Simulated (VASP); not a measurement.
# TiN (Fm-3m) in VASP: single point with PBEsol

Aim: the single point of TiN with PBEsol.

Everything below comes from runs of VASP 6.6.1. Logs are shortened: lines on timing, memory, paths and dates and some standing lists are left out, and cuts for length are marked.

## 1. The cell of the first run

Symmetry: Fm-3m, No. 225, cubic system. Conventional cell: a = 4.238 Å, b = 4.238 Å, c = 4.238 Å, α = 90.00°, β = 90.00°, γ = 90.00°. Ti (site symmetry m-3m) has 6 N at 2.12 Å within 2.8 Å. N (site symmetry m-3m) has 6 Ti at 2.12 Å within 2.8 Å.

## 2. Single point, PBEsol

INCAR

```
PREC = Accurate
ENCUT = 600
EDIFF = 1E-6
ISMEAR = 0
SIGMA = 0.1
LREAL = F
LASPH = T
NELM = 120
ALGO = Normal
ISIF = 2
LWAVE = F
LCHARG = F
GGA = PS
NBANDS = 16
GGA_COMPAT = F
```

KPOINTS

```
Automatic mesh
0
Gamma
  17 17 17
```

POSCAR

```
TiN
1.0
    0.0000000000      2.1190000000      2.1190000000
    2.1190000000      0.0000000000      2.1190000000
    2.1190000000      2.1190000000      0.0000000000
Ti N
1 1
Direct
    0.0000000000      0.0000000000      0.0000000000
    0.5000000000      0.5000000000      0.5000000000
```

Potentials or basis: VASP PAW PBE potentials, release 64 (Ti_sv, N).

Started as:

```sh
$ cat potpaw_PBE.64/Ti_sv/POTCAR potpaw_PBE.64/N/POTCAR > POTCAR
$ mpirun -np 1 vasp_std > vasp.out
```

OUTCAR:

```text
PREC = Accurate
   ENCUT = 600
   EDIFF = 1E-6
   ISMEAR = 0
   LREAL = F
   LASPH = T
   NELM = 120
   ISIF = 2
   GGA = PS

 ion  position               nearest neighbor table
   1  0.000  0.000  0.000-   2 2.12   2 2.12   2 2.12   2 2.12   2 2.12   2 2.12
   2  0.500  0.500  0.500-   1 2.12   1 2.12   1 2.12   1 2.12   1 2.12   1 2.12

  LATTYP: Found a face centered cubic cell.
 ALAT       =     4.2380000000

  Lattice vectors:

 A1 = (   0.0000000000,   2.1190000000,   2.1190000000)
 A2 = (   2.1190000000,   0.0000000000,   2.1190000000)
 A3 = (   2.1190000000,   2.1190000000,   0.0000000000)

Analysis of symmetry for initial positions (statically):
=====================================================================
 Subroutine PRICEL returns:
 Original cell was already a primitive cell.

 Routine SETGRP: Setting up the symmetry group for a
 face centered cubic supercell.

 Subroutine GETGRP returns: Found 48 space group operations
 (whereof 48 operations were pure point group operations)
 out of a pool of 48 trial point group operations.

The static configuration has the point symmetry O_h .

Analysis of symmetry for dynamics (positions and initial velocities):
=====================================================================
 Subroutine PRICEL returns:
 Original cell was already a primitive cell.

 Routine SETGRP: Setting up the symmetry group for a
 face centered cubic supercell.

 Subroutine GETGRP returns: Found 48 space group operations
 (whereof 48 operations were pure point group operations)
 out of a pool of 48 trial point group operations.

The dynamic configuration has the point symmetry O_h .

 Subroutine INISYM returns: Found 48 space group operations
 (whereof 48 operations are pure point group operations),
 and found     1 'primitive' translations

----------------------------------------------------------------------------------------

                                     Primitive cell

  volume of cell :      19.0293

  direct lattice vectors                    reciprocal lattice vectors
     0.000000000  2.119000000  2.119000000    -0.235960359  0.235960359  0.235960359
     2.119000000  0.000000000  2.119000000     0.235960359 -0.235960359  0.235960359
     2.119000000  2.119000000  0.000000000     0.235960359  0.235960359 -0.235960359

  length of vectors
     2.996718539  2.996718539  2.996718539     0.408695330  0.408695330  0.408695330

  position of ions in fractional coordinates (direct lattice)
     0.000000000  0.000000000  0.000000000
     0.500000000  0.500000000  0.500000000

  ion indices of the primitive-cell ions
   primitive index   ion index
                 1           1
                 2           2

----------------------------------------------------------------------------------------

 KPOINTS: Automatic mesh

Automatic generation of k-mesh.
 Grid dimensions read from file:
 generate k-points for:   17   17   17

 Generating k-lattice:

  Cartesian coordinates                     Fractional coordinates (reciprocal lattice)
    -0.013880021  0.013880021  0.013880021     0.058823529  0.000000000  0.000000000
     0.013880021 -0.013880021  0.013880021     0.000000000  0.058823529  0.000000000
     0.013880021  0.013880021 -0.013880021     0.000000000  0.000000000  0.058823529

  Length of vectors
     0.024040902  0.024040902  0.024040902

  Shift w.r.t. Gamma in fractional coordinates (k-lattice)
     0.000000000  0.000000000  0.000000000

 Subroutine IBZKPT returns following result:
 ===========================================

 Found    165 irreducible k-points:

 Following reciprocal coordinates:
            Coordinates               Weight
  0.000000  0.000000  0.000000      1.000000
  0.058824  0.000000  0.000000      8.000000
  0.117647  0.000000  0.000000      8.000000
  0.176471  0.000000  0.000000      8.000000
  0.235294  0.000000  0.000000      8.000000
  0.294118  0.000000  0.000000      8.000000
[... 16 lines left out ...]
 -0.176471  0.058824  0.000000     24.000000
 -0.117647  0.058824  0.000000     24.000000
 [... further k-points ...]
   k-points           NKPTS =    165   k-points in BZ     NKDIM =    165   number of bands    NBANDS=     16
   number of dos      NEDOS =    301   number of ions     NIONS =      2
   total plane-waves  NPLWV =  13824
   dimension x,y,z NGX =    24 NGY =   24 NGZ =   24
   dimension x,y,z NGXF=    48 NGYF=   48 NGZF=   48
   ions per type =               1   1
   NGX,Y,Z   is equivalent  to a cutoff of  13.31, 13.31, 13.31 a.u.
   NGXF,Y,Z  is equivalent  to a cutoff of  26.63, 26.63, 26.63 a.u.
 SYSTEM =  unknown system
   PREC   = accura    normal or accurate (medium, high low for compatibility)
   ISTART =      0    job   : 0-new  1-cont  2-samecut
   ICHARG =      2    charge: 1-file 2-atom 10-const
   ISPIN  =      1    spin polarized calculation?
   LNONCOLLINEAR =      F non collinear calculations
   LSORBIT =      F    spin-orbit coupling
   LASPH  =      T    aspherical Exc in radial PAW
   ENCUT  =  600.0 eV  44.10 Ry    6.64 a.u.   5.99  5.99  5.99*2*pi/ulx,y,z
   NELM   =    120;   NELMIN=  2; NELMDL= -5     # of ELM steps
   EDIFF  = 0.1E-05   stopping-criterion for ELM
   LREAL  =      F    real-space projection
   EDIFFG = 0.1E-04   stopping-criterion for IOM
   NSW    =      0    number of steps for IOM
   IBRION =     -1    ionic relax: 0-MD 1-quasi-New 2-CG
   NFREE  =      0    steps in history (QN), initial steepest desc. (CG)
   ISIF   =      2    stress and relaxation
   ISYM   =      2    0-nonsym 1-usesym 2-fastsym
   POTIM  = 0.5000    time-step for ionic-motion
   TEBEG  =    0.0;   TEEND  =   0.0 temperature during run
   PSTRESS=    0.0 pullay stress
   NELECT =      17.0000    total number of electrons
   NUPDOWN=      -1.0000    fix difference up-down
   EMIN   =  10.00;   EMAX   =-10.00  energy-range for DOS
   EFERMI =   0.00;   METHOD = LEGACY
   ISMEAR =     0;   SIGMA  =   0.10  broadening in eV -4-tet -1-fermi 0-gaus
   EFERMI_NEDOS =   21; number of points for ismear=-14 and -15
   IALGO  =     38    algorithm
   IMIX   =      4    mixing-type and parameters
     AMIX     =   0.40;   BMIX     =  1.00
     AMIX_MAG =   1.60;   BMIX_MAG =  1.00
  volume/ion in A,a.u.               =       9.51        64.21
  Fermi-wavevector in a.u.,A,eV,Ry     =   1.576704  2.979539 33.824024  2.485996
  Thomas-Fermi vector in A             =   2.677497
   LORBIT       =      0    0 simple, 1 ext, 2 COOP (PROOUT), +10 PAW based schemes
   GGA     = PS    functional components
   LHFCALC =     F    Hartree Fock is set to
   AEXX    =    0.0000 exact exchange contribution
   IVDW    =     0    specifies the selected vdW correction
   LEPSILON=     F    determine dielectric tensor
   LRPA    =     F    only Hartree local field effects (RPA)
 non-spin polarized calculation
 Gauss-broadening in eV      SIGMA  =   0.10
  energy-cutoff  :      600.00
  volume of cell :       19.03
 maximum number of plane-waves:       647
   NGX = 11   NGY = 11   NGZ = 11

 number of electron      17.0000001 magnetization

 Free energy of the ion-electron system (eV)
  ---------------------------------------------------
  ext. energy  EPLUGINS =         0.00000000
  ---------------------------------------------------
  free energy    TOTEN  =       -20.77627816 eV

  energy without entropy =      -20.77229393  energy(sigma->0) =      -20.77428604

 E-fermi :  11.3399     XC(G=0): -13.2370

 val. band max:       11.3107112510   @ k =   0.1176   0.0588   0.0000
 cond. band min:      11.3415183135   @ k =  -0.1176   0.0588   0.0000
 fundamental gap:      0.0308070625
 Fermi energy:        11.3398700072

 k-point     1 :       0.0000    0.0000    0.0000
  band No.  band energies     occupation
      1     -46.2600      2.00000
      2     -22.3381      2.00000
      3     -22.3381      2.00000
      4     -22.3381      2.00000
      5      -5.7100      2.00000
      6       9.3251      2.00000
[... 8 lines left out ...]
     15      24.4091      0.00000
     16      31.1001      0.00000

 k-point     2 :       0.0588    0.0000    0.0000
  band No.  band energies     occupation
      1     -46.2566      2.00000
      2     -22.3618      2.00000
      3     -22.3401      2.00000
      4     -22.3401      2.00000
      5      -5.6411      2.00000
      6       8.9123      2.00000
[... 8 lines left out ...]
     15      24.4695      0.00000
     16      30.9956      0.00000

 k-point     3 :       0.1176    0.0000    0.0000
  band No.  band energies     occupation
      1     -46.2470      2.00000
      2     -22.4290      2.00000
      3     -22.3457      2.00000
      4     -22.3457      2.00000
      5      -5.4405      2.00000
      6       8.0519      2.00000
[... 8 lines left out ...]
     15      24.5601      0.00000
     16      30.6801      0.00000

 k-point     4 :       0.1765    0.0000    0.0000
  band No.  band energies     occupation
      1     -46.2323      2.00000
      2     -22.5295      2.00000
      3     -22.3542      2.00000
      4     -22.3542      2.00000
      5      -5.1255      2.00000
      6       7.0499      2.00000
[... 8 lines left out ...]
     15      24.4959      0.00000
     16      30.0366      0.00000
[... 324 lines left out ...]
 k-point    22 :      -0.2353    0.0588    0.0000
  band No.  band energies     occupation
      1     -46.2061      2.00000
      2     -22.6898      2.00000
      3     -22.3925      2.00000
      4     -22.3593      2.00000
      5      -4.5447      2.00000
      6       5.6292      2.00000
[... 8 lines left out ...]
     15      24.2014      0.00000
     16      28.1050      0.00000

 k-point    23 :      -0.1765    0.0588    0.0000
  band No.  band energies     occupation
      1     -46.2241      2.00000
      2     -22.5726      2.00000
      3     -22.3799      2.00000
      4     -22.3493      2.00000
      5      -4.9555      2.00000
      6       6.5641      2.00000
[... 8 lines left out ...]
     15      24.4461      0.00000
     16      28.9638      0.00000

 k-point    24 :      -0.1176    0.0588    0.0000
  band No.  band energies     occupation
      1     -46.2398      2.00000
      2     -22.4688      2.00000
      3     -22.3665      2.00000
      4     -22.3423      2.00000
      5      -5.2940      2.00000
      6       7.4943      2.00000
[... 8 lines left out ...]
     15      24.5908      0.00000
     16      29.7523      0.00000

 [... further k-points ...]
[... 5 lines left out ...]
  --------------------------------------------------------------------------------------
  -------------------------------------------------------------------------------------
  Total       -0.7841484     -0.7841484     -0.7841484     -0.0000000     -0.0000000     -0.0000000
  in kB      -66.0215882    -66.0215882    -66.0215882     -0.0000000     -0.0000000     -0.0000000
  external PRESSURE =     -66.0215882 kB  Pullay stress =       0.0000000 kB

 VOLUME and BASIS-vectors are now :
 -----------------------------------------------------------------------------
  energy-cutoff  :      600.00
  volume of cell :       19.03
      direct lattice vectors                 reciprocal lattice vectors
     0.000000000  2.119000000  2.119000000    -0.235960359  0.235960359  0.235960359
     2.119000000  0.000000000  2.119000000     0.235960359 -0.235960359  0.235960359
     2.119000000  2.119000000  0.000000000     0.235960359  0.235960359 -0.235960359

 POSITION                                       TOTAL-FORCE (eV/Angst)
 -----------------------------------------------------------------------------------
      0.00000      0.00000      0.00000         0.000000     -0.000000     -0.000000
      2.11900      2.11900      2.11900        -0.000000      0.000000      0.000000
 -----------------------------------------------------------------------------------
    total drift:                                0.000000     -0.000000     -0.000000

  FREE ENERGIE OF THE ION-ELECTRON SYSTEM (eV)
  ---------------------------------------------------
  free  energy   TOTEN  =       -20.7762781563 eV

  energy  without entropy=      -20.7722939282  energy(sigma->0) =      -20.77428604
```

It took 62 s on 1 thread of Intel Xeon 8259CL, shared host; peak memory 0.18 GiB.

What came out:

* Free energy: -20.7763 eV
* Pressure: -6.6 GPa
* Band gap on the k mesh: zero (an odd number of electrons rules out a gap without spin polarisation)

Caveat: the cell stands under tension; the PAW data sets were made with another functional, which shifts forces and pressure a little.
